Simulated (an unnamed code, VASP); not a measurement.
## Yb: VASP beside the unnamed code

File POSCAR:

```
Yb
1.0
    0.0000000000      2.6096620394      2.6096620394
    2.6096620394      0.0000000000      2.6096620394
    2.6096620394      2.6096620394      0.0000000000
Yb
1
Direct
    0.0000000000      0.0000000000      0.0000000000
```

INCAR.step1

```
  PREC = Accurate
  ENCUT = 520
  ISMEAR = -1
  SIGMA = 0.6
  LREAL = F
  LASPH = T
  NELM = 80
  NBANDS = 18
  GGA = PE
  ALGO = Normal
  EDIFF = 1E-4
  LWAVE = T
  LCHARG = F
```

File INCAR.step2:

```
  PREC = Accurate
  ENCUT = 520
  EDIFF = 1E-6
  ISMEAR = -1
  SIGMA = 0.6
  LREAL = F
  LASPH = T
  NELM = 80
  ALGO = Normal
  ISIF = 2
  LWAVE = F
  LCHARG = T
  METAGGA = R2SCAN
  LMIXTAU = T
  LELF = T
  LVHAR = T
  NBANDS = 18
  ISTART = 1
```

KPOINTS

```
Automatic mesh
0
Gamma
  10 10 10
```

Input for the unnamed code:

```yaml
crystal:
  lattice:
    - [0.0, 2.6096620394, 2.6096620394]
    - [2.6096620394, 0.0, 2.6096620394]
    - [2.6096620394, 2.6096620394, 0.0]
  atoms:
    - { symbol: Yb, position: [0.0, 0.0, 0.0] }
hamiltonian:
  xc: r2scan
  pseudopotentials:
    kind: paw
    paw:
      Yb: "pseudopotentials/Yb.paw"
basis:
  ecutwfc: 500
  fft_grid_basis: typed
kpoints:
  mp_grid: { grid: [10, 10, 10], shift: [0, 0, 0] }
magnetization:
  spin_polarized: false
scf:
  occupations: { method: fermi_dirac, width: 0.6 }
  lower_state_search: "off"
output:
  stress: true
  write_density: true
  write_potential: true
  elf: true
  volumetric_format: npy
```

Alike in both runs: task single point; functional r2SCAN; k mesh 10 × 10 × 10; occupations fermi-dirac, width 0.6 eV; no spin polarisation.

|  | VASP | unnamed code |
| --- | --- | --- |
| version | VASP 6.6.1 | unnamed code |
| potentials or method | VASP PAW PBE potentials, release 64 (Yb) | plane waves (500 eV) with PAW, scalar-relativistic |
| plane-wave cutoff (eV) | 520 | 500 |
| valence electrons in the cell | 24 | 24 |

VASP gave:

* pressure (GPa): -1.6

**Question.** Which values does the unnamed code return?

**Answer.** Pressure (GPa): 0.0.

VASP's potentials were made for PBE, not for r2SCAN. The functional is the same, so the differences come from potentials, cutoffs and numerics.

Spin-orbit coupling is off throughout.

Run times:

- unnamed code: 5.4 s of wall time on 2 threads of an Arm Neoverse V2, started by `dft run input.yaml --threads 2 --pin off --max-ram 5120MiB --backend cpu --events-out ev --progress --plain --runs-dir out`.

Each time is that of a single run on a host shared with other jobs, which can slow it. A time includes anything else that the run computed. The unnamed code was a development build. These times show the scale of the cost.
